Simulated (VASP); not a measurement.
Write the native input for VASP 6.6.1 that does the following.

```
Task                   : single point
Functional             : PBE
Dispersion             : D3(BJ)
Potentials or basis    : VASP PAW PBE potentials, release 64 (S, C)
Cutoff                 : 520 eV
k mesh                 : 1 × 1 × 1
Occupations            : fermi-dirac, width 0.05 eV
Spin                   : no spin polarisation
Dipole correction      : no
Further INCAR settings : ALGO = Normal; EDIFF = 1e-06; NBANDS = 101
```

The structure of CS2 lies in POSCAR:

```
CS2
1.0
   10.0000000000      0.0000000000      0.0000000000
    0.0000000000     10.0000000000      0.0000000000
    0.0000000000      0.0000000000     10.0000000000
S C
20 10
Direct
    0.1270900000      0.5579900000      0.9093700000
    0.1219000000      0.7780700000      0.6919900000
    0.7697500000      0.8922500000      0.6461400000
    1.0178800000      1.0803700000      0.5923900000
    0.7974400000      0.4392100000      1.0256700000
    0.8478400000      0.4022800000      0.7254900000
    0.4787700000     -0.1214500000     -0.1407700000
    0.6084700000      0.0195400000      0.0997500000
    0.6445800000      0.2647500000      0.4757100000
    0.8932100000      0.2791100000      0.2924900000
    0.2067100000      0.8682500000      0.1983100000
   -0.0707000000      0.8662800000      0.0474200000
    0.5731400000      0.5978700000      0.5292500000
    0.5570900000      0.6247600000      0.2206400000
    0.4955600000      0.2352100000      0.7881900000
    0.3030300000      0.3905800000      0.5994600000
    0.4576700000     -0.0193300000      0.5000500000
    0.3324500000      0.1588800000      0.2825300000
    0.1642800000      0.5585400000      0.3069300000
   -0.1265100000      0.6456000000      0.3903100000
    0.1231900000      0.6724800000      0.8032900000
    0.8866000000      0.9886700000      0.6186800000
    0.8092700000      0.4199000000      0.8750000000
    0.5450200000     -0.0587100000     -0.0138100000
    0.7686500000      0.2851500000      0.3838300000
    0.0679100000      0.8696200000      0.1187900000
    0.5557200000      0.6184300000      0.3727800000
    0.3989600000      0.3131700000      0.6923000000
    0.3761500000      0.0668400000      0.4008400000
    0.0199500000      0.6036000000      0.3460400000
```

These files were run (other wordings do the same):

INCAR

```
PREC     = Accurate       # precision mode
ENCUT    = 520            # plane-wave cutoff, eV
EDIFF    = 1E-6           # SCF threshold, eV
ISMEAR   = -1             # smearing method
SIGMA    = 0.05           # smearing width, eV
LREAL    = F              # projectors in reciprocal space
LASPH    = T              # aspherical terms in the spheres
NELM     = 120            # most SCF steps
ALGO     = Normal         # electronic algorithm
ISIF     = 2              # what is computed and relaxed
LWAVE    = F              # write WAVECAR
LCHARG   = F              # write CHGCAR
GGA      = PE             # functional
IVDW     = 12             # dispersion correction
NBANDS   = 101            # bands
GGA_COMPAT= F
```

KPOINTS

```
Automatic mesh
0
Gamma
  1 1 1
```

Potentials or basis: VASP PAW PBE potentials, release 64 (S, C).

Run with:

```sh
$ cat potpaw_PBE.64/S/POTCAR potpaw_PBE.64/C/POTCAR > POTCAR
$ mpirun -np 1 vasp_gam > vasp.out
```

Results of the run:

```
Pressure                   : 0.1 GPa
Largest force              : 3.209 eV/Å
Dispersion energy per atom : -0.123 eV
```

Caveat: the k points lie up to 0.63 Å⁻¹ apart.

Wall time 4 min on 1 thread of Intel Xeon 8481C, with other jobs on the host, peak memory 0.86 GiB.
